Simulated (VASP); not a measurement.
A run of VASP 6.6.1:

The input INCAR:

```
  AGGAC = 1.0
  AGGAX = 1.0
  ALDAC = 0.0
  ALDAX = 1.0
  ALGO = Normal
  EDIFF = 1E-7
  EDIFFG = -0.01
  ENCUT = 600
  GGA = B5
  GGA_COMPAT = False
  IBRION = 2
  ISIF = 3
  ISMEAR = 0
  ISYM = 0
  LASPH = True
  LCHARG = False
  LREAL = False
  LWAVE = False
  NELM = 120
  NELMIN = 4
  NSW = 25
  PREC = Accurate
  SIGMA = 0.1
```

The input KPOINTS:

```
k-points
0
Gamma
  2 2 1
```

The input POSCAR:

```
Ca2MgN2
1.0
    3.1055337007     -1.7987363718      0.0000000000
    3.1055337007      1.7987363718      0.0000000000
   -0.0119057446      0.0000000000      8.2309665291
Ca Mg N
2 1 2
Direct
    0.6662775000      0.6662775000      0.2755630000
    0.3337225000      0.3337225000      0.7244370000
    0.0000000000      0.0000000000      0.0000000000
    0.6677860000      0.6677860000      0.8416470000
    0.3322140000      0.3322140000      0.1583530000
```

Potentials or basis: VASP PAW PBE potentials, release 64 (Ca_sv, Mg, N).

Launch:

```console
$ cat potpaw_PBE.64/Ca_sv/POTCAR potpaw_PBE.64/Mg/POTCAR potpaw_PBE.64/N/POTCAR > POTCAR
$ mpirun -np 1 vasp_std > vasp.out
```

Hardware: 1 thread of Intel(R) Xeon(R) Platinum 8259CL CPU @ 2.50GHz (Skylake/Cascade Lake), with other jobs on the host.

**Question.** Estimate the wall time of this run.

**Answer.** Wall time 9.9 min on 1 thread of Intel(R) Xeon(R) Platinum 8259CL CPU @ 2.50GHz (Skylake/Cascade Lake), on a shared host, peak memory 0.25 GiB. Counts: scf iterations 159, k points 4, ion steps 17.
